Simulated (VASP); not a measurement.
# Ta5AlB2 (I4/mmm) in VASP: single point with PBE

Aim: the single point of Ta5AlB2 with PBE.

All numbers are computed with VASP 6.6.1; they aren't measurements. Logs are shortened: lines on timing, memory, paths and dates and some standing lists are left out, and cuts for length are marked.

**1. The cell of the first run**

Symmetry: I4/mmm, No. 139, tetragonal system. Conventional cell: a = 4.363 Å, b = 4.363 Å, c = 12.438 Å, α = 90.00°, β = 90.00°, γ = 90.00°. Ta (site symmetry 2mm) has 4 B at 2.44 to 2.65 Å and 7 Ta at 2.60 to 3.09 Å and 2 Al at 2.83 Å within 3.2 Å. Within 3.7 Å of Ta (site symmetry 4/mmm) lie 8 Ta at 2.83 Å and 2 B at 2.90 Å and 4 Al at 3.09 Å. Al (site symmetry 4/mmm) has 12 Ta at 2.83 to 3.09 Å and 2 B at 3.32 Å within 3.7 Å. B (site symmetry 4mm) has 9 Ta at 2.44 to 2.90 Å and 4 B at 3.11 Å and 1 Al at 3.32 Å within 3.4 Å.

The cell was generated, and may not be a known phase.

**2. Single point, PBE**

Input file INCAR:

```
SYSTEM = Ta5AlB2
PREC = Accurate ; ENCUT = 500
EDIFF = 1E-6 ; ISMEAR = 0
SIGMA = 0.2 ; LREAL = .FALSE.
LASPH = .TRUE. ; NELM = 120
ALGO = Normal ; ISIF = 2
LWAVE = .FALSE. ; LCHARG = .FALSE.
GGA = PE ; NBANDS = 42
GGA_COMPAT = .FALSE.
```

Input file KPOINTS:

```
Automatic mesh
0
G
  4 4 4
  0 0 0
```

Input file POSCAR:

```
Ta5AlB2
1.0
   -2.1815264561      2.1815264561      6.2189724653
    2.1815264561     -2.1815264561      6.2189724653
    2.1815264561      2.1815264561     -6.2189724653
Ta Al B
5 1 2
Direct
    0.6453134719      0.1453134719      0.5000000000
    0.8546865281      0.3546865281      0.5000000000
    0.3546865281      0.8546865281      0.5000000000
    0.1453134719      0.6453134719      0.5000000000
    0.0000000000      0.0000000000      0.0000000000
    0.5000000000      0.5000000000      0.0000000000
    0.2331399142      0.2331399142      0.0000000000
    0.7668600858      0.7668600858      0.0000000000
```

Potentials or basis: VASP PAW PBE potentials, release 64 (Ta_pv, Al, B).

Launch:

```sh
cat potpaw_PBE.64/Ta_pv/POTCAR potpaw_PBE.64/Al/POTCAR potpaw_PBE.64/B/POTCAR > POTCAR
mpirun -np 1 vasp_std > vasp.out
```

OUTCAR:

```text
SYSTEM = Ta5AlB2
   PREC = Accurate
   ENCUT = 500
   EDIFF = 1E-6
   ISMEAR = 0
   LREAL = .FALSE.
   LASPH = .TRUE.
   NELM = 120
   ISIF = 2
   GGA = PE

 ion  position               nearest neighbor table
   1  0.645  0.145  0.500-   7 2.44   7 2.44   2 2.60   8 2.65   8 2.65   5 2.83   6 2.83   6 2.83
                             5 2.83   4 3.09   4 3.09   4 3.09   4 3.09
   2  0.855  0.355  0.500-   8 2.44   8 2.44   1 2.60   7 2.65   7 2.65   5 2.83   6 2.83   5 2.83
                             6 2.83   3 3.09   3 3.09   3 3.09   3 3.09
   3  0.355  0.855  0.500-   8 2.44   8 2.44   4 2.60   7 2.65   7 2.65   5 2.83   6 2.83   6 2.83
                             5 2.83   2 3.09   2 3.09   2 3.09   2 3.09
   4  0.145  0.645  0.500-   7 2.44   7 2.44   3 2.60   8 2.65   8 2.65   5 2.83   6 2.83   5 2.83
                             6 2.83   1 3.09   1 3.09   1 3.09   1 3.09
   5  0.000  0.000  0.000-   2 2.83   3 2.83   1 2.83   4 2.83   1 2.83   4 2.83   2 2.83   3 2.83
                             6 3.09   6 3.09   6 3.09   6 3.09
   6  0.500  0.500  0.000-   2 2.83   3 2.83   1 2.83   4 2.83   4 2.83   1 2.83   3 2.83   2 2.83
                             5 3.09   5 3.09   5 3.09   5 3.09
   7  0.233  0.233  0.000-   1 2.44   4 2.44   4 2.44   1 2.44   2 2.65   3 2.65   2 2.65   3 2.65

   8  0.767  0.767  0.000-   3 2.44   2 2.44   2 2.44   3 2.44   1 2.65   4 2.65   1 2.65   4 2.65

  LATTYP: Found a body centered tetragonal cell.
 ALAT       =     4.3630529122
 C/A-ratio  =     2.8507435461

  Lattice vectors:

 A1 = (  -2.1815264561,   2.1815264561,   6.2189724653)
 A2 = (   2.1815264561,  -2.1815264561,   6.2189724653)
 A3 = (   2.1815264561,   2.1815264561,  -6.2189724653)

Analysis of symmetry for initial positions (statically):
=====================================================================
 Subroutine PRICEL returns:
 Original cell was already a primitive cell.

 Routine SETGRP: Setting up the symmetry group for a
 body centered tetragonal supercell.

 Subroutine GETGRP returns: Found 16 space group operations
 (whereof 16 operations were pure point group operations)
 out of a pool of 16 trial point group operations.

The static configuration has the point symmetry D_4h.

Analysis of symmetry for dynamics (positions and initial velocities):
=====================================================================
 Subroutine PRICEL returns:
 Original cell was already a primitive cell.

 Routine SETGRP: Setting up the symmetry group for a
 body centered tetragonal supercell.

 Subroutine GETGRP returns: Found 16 space group operations
 (whereof 16 operations were pure point group operations)
 out of a pool of 16 trial point group operations.

The dynamic configuration has the point symmetry D_4h.

 Subroutine INISYM returns: Found 16 space group operations
 (whereof 16 operations are pure point group operations),
 and found     1 'primitive' translations

----------------------------------------------------------------------------------------

                                     Primitive cell

  volume of cell :     118.3858

  direct lattice vectors                    reciprocal lattice vectors
    -2.181526456  2.181526456  6.218972465     0.000000000  0.229197312  0.080399134
     2.181526456 -2.181526456  6.218972465     0.229197312  0.000000000  0.080399134
     2.181526456  2.181526456 -6.218972465     0.229197312  0.229197312  0.000000000

  length of vectors
     6.942170689  6.942170689  6.942170689     0.242889746  0.242889746  0.324133947

  position of ions in fractional coordinates (direct lattice)
     0.645313472  0.145313472  0.500000000
     0.854686528  0.354686528  0.500000000
     0.354686528  0.854686528  0.500000000
     0.145313472  0.645313472  0.500000000
     0.000000000  0.000000000  0.000000000
     0.500000000  0.500000000  0.000000000
     0.233139914  0.233139914  0.000000000
     0.766860086  0.766860086  0.000000000

  ion indices of the primitive-cell ions
   primitive index   ion index
                 1           1
                 2           2
                 3           3
                 4           4
                 5           5
                 6           6
                 7           7
                 8           8

----------------------------------------------------------------------------------------

 KPOINTS: Automatic mesh

Automatic generation of k-mesh.
 Grid dimensions read from file:
 generate k-points for:    4    4    4

 Generating k-lattice:

  Cartesian coordinates                     Fractional coordinates (reciprocal lattice)
     0.000000000  0.057299328  0.020099783     0.250000000  0.000000000  0.000000000
     0.057299328  0.000000000  0.020099783     0.000000000  0.250000000  0.000000000
     0.057299328  0.057299328  0.000000000     0.000000000  0.000000000  0.250000000

  Length of vectors
     0.060722436  0.060722436  0.081033487

  Shift w.r.t. Gamma in fractional coordinates (k-lattice)
     0.000000000  0.000000000  0.000000000

 Subroutine IBZKPT returns following result:
 ===========================================

 Found     13 irreducible k-points:

 Following reciprocal coordinates:
            Coordinates               Weight
  0.000000  0.000000  0.000000      1.000000
  0.250000  0.000000  0.000000      8.000000
  0.500000  0.000000  0.000000      4.000000
  0.250000  0.250000  0.000000      8.000000
  0.500000  0.250000  0.000000     16.000000
 -0.250000  0.250000  0.000000      4.000000
  0.500000  0.500000  0.000000      2.000000
  0.250000  0.250000  0.250000      2.000000
 -0.250000  0.250000  0.250000      4.000000
  0.500000  0.500000  0.250000      4.000000
 -0.250000  0.500000  0.250000      8.000000
 -0.250000 -0.250000  0.250000      2.000000
  0.500000  0.500000  0.500000      1.000000
   k-points           NKPTS =     13   k-points in BZ     NKDIM =     13   number of bands    NBANDS=     42
   number of dos      NEDOS =    301   number of ions     NIONS =      8
   total plane-waves  NPLWV = 157464
   dimension x,y,z NGX =    54 NGY =   54 NGZ =   54
   dimension x,y,z NGXF=   108 NGYF=  108 NGZF=  108
   ions per type =               5   1   2
   NGX,Y,Z   is equivalent  to a cutoff of  12.93, 12.93, 12.93 a.u.
   NGXF,Y,Z  is equivalent  to a cutoff of  25.86, 25.86, 25.86 a.u.
 SYSTEM =  Ta5AlB2
   PREC   = accura    normal or accurate (medium, high low for compatibility)
   ISTART =      0    job   : 0-new  1-cont  2-samecut
   ICHARG =      2    charge: 1-file 2-atom 10-const
   ISPIN  =      1    spin polarized calculation?
   LNONCOLLINEAR =      F non collinear calculations
   LSORBIT =      F    spin-orbit coupling
   LASPH  =      T    aspherical Exc in radial PAW
   ENCUT  =  500.0 eV  36.75 Ry    6.06 a.u.  12.66 12.66 12.66*2*pi/ulx,y,z
   NELM   =    120;   NELMIN=  2; NELMDL= -5     # of ELM steps
   EDIFF  = 0.1E-05   stopping-criterion for ELM
   LREAL  =      F    real-space projection
   EDIFFG = 0.1E-04   stopping-criterion for IOM
   NSW    =      0    number of steps for IOM
   IBRION =     -1    ionic relax: 0-MD 1-quasi-New 2-CG
   NFREE  =      0    steps in history (QN), initial steepest desc. (CG)
   ISIF   =      2    stress and relaxation
   ISYM   =      2    0-nonsym 1-usesym 2-fastsym
   POTIM  = 0.5000    time-step for ionic-motion
   TEBEG  =    0.0;   TEEND  =   0.0 temperature during run
   PSTRESS=    0.0 pullay stress
   NELECT =      64.0000    total number of electrons
   NUPDOWN=      -1.0000    fix difference up-down
   EMIN   =  10.00;   EMAX   =-10.00  energy-range for DOS
   EFERMI =   0.00;   METHOD = LEGACY
   ISMEAR =     0;   SIGMA  =   0.20  broadening in eV -4-tet -1-fermi 0-gaus
   EFERMI_NEDOS =   21; number of points for ismear=-14 and -15
   IALGO  =     38    algorithm
   IMIX   =      4    mixing-type and parameters
     AMIX     =   0.40;   BMIX     =  1.00
     AMIX_MAG =   1.60;   BMIX_MAG =  1.00
  volume/ion in A,a.u.               =      14.80        99.86
  Fermi-wavevector in a.u.,A,eV,Ry     =   1.333629  2.520193 24.198856  1.778566
  Thomas-Fermi vector in A             =   2.462472
   LORBIT       =      0    0 simple, 1 ext, 2 COOP (PROOUT), +10 PAW based schemes
   GGA     = PE    functional components
   LHFCALC =     F    Hartree Fock is set to
   AEXX    =    0.0000 exact exchange contribution
   IVDW    =     0    specifies the selected vdW correction
   LEPSILON=     F    determine dielectric tensor
   LRPA    =     F    only Hartree local field effects (RPA)
 non-spin polarized calculation
 Gauss-broadening in eV      SIGMA  =   0.20
  energy-cutoff  :      500.00
  volume of cell :      118.39
 maximum number of plane-waves:      3020
 NGX is ok and might be reduce to    54

 number of electron      64.0000001 magnetization

 Free energy of the ion-electron system (eV)
  ---------------------------------------------------
  ext. energy  EPLUGINS =         0.00000000
  ---------------------------------------------------
  free energy    TOTEN  =       -76.38105016 eV

  energy without entropy =      -76.29719874  energy(sigma->0) =      -76.33912445

 E-fermi :   6.2943     XC(G=0): -12.3332

 val. band max:        6.2172185837   @ k =  -0.2500   0.2500   0.0000
 cond. band min:       6.3998275397   @ k =   0.5000   0.5000   0.0000
 fundamental gap:      0.1826089560
 Fermi energy:         6.2942510361

 k-point     1 :       0.0000    0.0000    0.0000
  band No.  band energies     occupation
      1     -28.2893      2.00000
      2     -28.1418      2.00000
      3     -28.0390      2.00000
      4     -28.0390      2.00000
      5     -27.9687      2.00000
      6     -27.9687      2.00000
[... 34 lines left out ...]
     41      10.6491      0.00000
     42      10.6792      0.00000

 k-point     2 :       0.2500    0.0000    0.0000
  band No.  band energies     occupation
      1     -28.3223      2.00000
      2     -28.1709      2.00000
      3     -28.0197      2.00000
      4     -28.0072      2.00000
      5     -27.9527      2.00000
      6     -27.8933      2.00000
[... 34 lines left out ...]
     41       9.6490      0.00000
     42       9.8480      0.00000

 k-point     3 :       0.5000    0.0000    0.0000
  band No.  band energies     occupation
      1     -28.3273      2.00000
      2     -28.2157      2.00000
      3     -28.0195      2.00000
      4     -27.9809      2.00000
      5     -27.8297      2.00000
      6     -27.8113      2.00000
[... 34 lines left out ...]
     41       9.6643      0.00000
     42       9.6994      0.00000

 k-point     4 :       0.2500    0.2500    0.0000
  band No.  band energies     occupation
      1     -28.3282      2.00000
      2     -28.2395      2.00000
      3     -28.0864      2.00000
      4     -28.0299      2.00000
      5     -27.8854      2.00000
      6     -27.8736      2.00000
[... 349 lines left out ...]
     41       9.4318      0.00000
     42       9.7902      0.00000

 k-point    12 :      -0.2500   -0.2500    0.2500
  band No.  band energies     occupation
      1     -28.3287      2.00000
      2     -28.1611      2.00000
      3     -28.0928      2.00000
      4     -28.0928      2.00000
      5     -27.8966      2.00000
      6     -27.8966      2.00000
[... 34 lines left out ...]
     41      10.2267      0.00000
     42      10.2529      0.00000

 k-point    13 :       0.5000    0.5000    0.5000
  band No.  band energies     occupation
      1     -28.3594      2.00000
      2     -28.1795      2.00000
      3     -28.1217      2.00000
      4     -28.1217      2.00000
      5     -27.8487      2.00000
      6     -27.8487      2.00000
[... 34 lines left out ...]
     41       9.7955      0.00000
     42      10.0261      0.00000

------------------------ aborting loop because EDIFF is reached ----------------------------------------

  FORCE on cell =-STRESS in cart. coord.  units (eV):
  Direction    XX          YY          ZZ          XY          YZ          ZX
  --------------------------------------------------------------------------------------
  -------------------------------------------------------------------------------------
  Total       -0.2463584     -0.2463584     -0.1175961      0.0000000      0.0000000     -0.0000000
  in kB       -3.3340979     -3.3340979     -1.5914903      0.0000000      0.0000000     -0.0000000
  external PRESSURE =      -2.7532287 kB  Pullay stress =       0.0000000 kB

 VOLUME and BASIS-vectors are now :
 -----------------------------------------------------------------------------
  energy-cutoff  :      500.00
  volume of cell :      118.39
      direct lattice vectors                 reciprocal lattice vectors
    -2.181526456  2.181526456  6.218972465     0.000000000  0.229197312  0.080399134
     2.181526456 -2.181526456  6.218972465     0.229197312  0.000000000  0.080399134
     2.181526456  2.181526456 -6.218972465     0.229197312  0.229197312  0.000000000

 POSITION                                       TOTAL-FORCE (eV/Angst)
 -----------------------------------------------------------------------------------
      0.00000      2.18153      1.80740         0.000000      0.000000      0.035014
     -0.00000      2.18153      4.41157        -0.000000     -0.000000     -0.035014
      2.18153     -0.00000      4.41157         0.000000      0.000000     -0.035014
      2.18153      0.00000      1.80740         0.000000      0.000000      0.035014
      0.00000      0.00000      0.00000         0.000000      0.000000      0.000000
      0.00000      0.00000      6.21897         0.000000      0.000000      0.000000
      0.00000      0.00000      2.89978        -0.000000     -0.000000      0.052520
      0.00000      0.00000      9.53816         0.000000      0.000000     -0.052520
 -----------------------------------------------------------------------------------
    total drift:                                0.000000     -0.000000     -0.000000

  FREE ENERGIE OF THE ION-ELECTRON SYSTEM (eV)
  ---------------------------------------------------
  free  energy   TOTEN  =       -76.3810501636 eV

  energy  without entropy=      -76.2971987365  energy(sigma->0) =      -76.33912445
```

Run time: 2.4 min. Hardware: 1 thread of Intel Xeon (Emerald Rapids), shared host; peak memory 0.41 GiB.

What came out:

```
Free energy            : -76.3811 eV
Pressure               : -0.3 GPa
Largest force          : 0.053 eV/Å
Band gap on the k mesh : zero (bands 32 and 33 overlap by 0.65 eV)
```

Forces in eV/Å, atoms in the order of the input:
```
Ta   0.000  0.000  0.035
Ta   0.000  0.000 -0.035
Ta   0.000  0.000 -0.035
Ta   0.000  0.000  0.035
Ta   0.000  0.000  0.000
Al   0.000  0.000  0.000
B    0.000  0.000  0.053
B    0.000  0.000 -0.053
```

Caveat: the k points lie up to 0.38 Å⁻¹ apart, too coarse for converged energies and pressures of a metal; spin-orbit coupling is left out, which moves the levels of the heavy elements.

The gap in the log of VASP goes by the Fermi energy; the results here count the filled bands.